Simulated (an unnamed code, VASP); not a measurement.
Two plane-wave programs on Ti3Al

Contents of INCAR:

```
SYSTEM = Ti3Al
PREC = Accurate ; ENCUT = 550
EDIFF = 1E-6 ; ISMEAR = 0
SIGMA = 0.15 ; LREAL = .False.
LASPH = .True. ; NELM = 300
ALGO = All ; ISIF = 2
LWAVE = .False. ; LCHARG = .False.
GGA = PS ; NBANDS = 28
GGA_COMPAT = .False. ; ISEARCH = 1
KPAR = 4
```

KPOINTS

```
Automatic mesh
0
Gamma
  18 18 6
  0 0 0
```

POSCAR

```
Ti3Al
1.0
    2.9322981894      0.0000000000      0.0000000000
   -1.4661490947      2.5394447235      0.0000000000
    0.0000000000      0.0000000000      8.1972395886
Ti Al
3 1
Direct
    0.6666666667      0.3333333333      0.0000000000
    0.3333333333      0.6666666667      0.7511732072
    0.3333333333      0.6666666667      0.2488267928
    0.6666666667      0.3333333333      0.5000000000
```

Input for the unnamed code:

```yaml
crystal:
  lattice:
    - [2.9322981894, 0.0, 0.0]
    - [-1.4661490947, 2.5394447235, 0.0]
    - [0.0, 0.0, 8.1972395886]
  atoms:
    - { symbol: Ti, position: [0.6666666667, 0.3333333333, 0.0] }
    - { symbol: Ti, position: [0.3333333333, 0.6666666667, 0.7511732072] }
    - { symbol: Ti, position: [0.3333333333, 0.6666666667, 0.2488267928] }
    - { symbol: Al, position: [0.6666666667, 0.3333333333, 0.5] }
basis:
  ecutwfc: 520.0
kpoints:
  mp_grid: { grid: [18, 18, 6] }
hamiltonian:
  xc: pbesol
  pseudopotentials: { kind: paw, paw: { folder: soft_1 } }
scf:
  occupations: { method: gaussian, width: 0.15 }
output:
  forces: true
  stress: true
  eigenvalues: true
```

Alike in both runs: task single point; functional PBEsol; k mesh 18 × 18 × 6; occupations gaussian, width 0.15 eV; no spin polarisation.

```csv
,VASP,unnamed code
version,VASP 6.6.1,unnamed code
potentials or method,"VASP PAW PBE potentials, release 64 (Ti_sv, Al)","scalar-relativistic, plane waves, PAW"
plane-wave cutoff (eV),550,520
valence electrons in the cell,39,39
```

|  | VASP | unnamed code | unnamed code less VASP |
| --- | --- | --- | --- |
| gap on the k mesh at the Fermi level (eV) | none | none | - |
| pressure (GPa) | 12.9 | 13.1 | +0.20 |
| traceless stress, the component that is largest in VASP (GPa) | 14.23 | 14.22 | -0.008 |
| rms of the force components (eV/Å) | 0.034 | 0.026 | -0.0085 |

VASP's potentials were made for PBE, not for PBEsol, and the unnamed code warns of the same on its side. Atom by atom the forces differ by 0.009 eV/Å (rms over components). A gap of «none» marks a metal or a gap that the smearing closes. The functional is the same, so the differences come from potentials, cutoffs and numerics.

Run times:

- unnamed code: 21 s of wall time on 2 threads of an Arm Neoverse N1, started by `dft run input.yaml --threads 2 --pin off --max-ram 4096MiB --backend cpu --events-out ev --progress --plain --runs-dir out`.

Each time is that of a single run on a shared host, so it is rough. A time includes anything else that the run computed. The unnamed code was a development build.
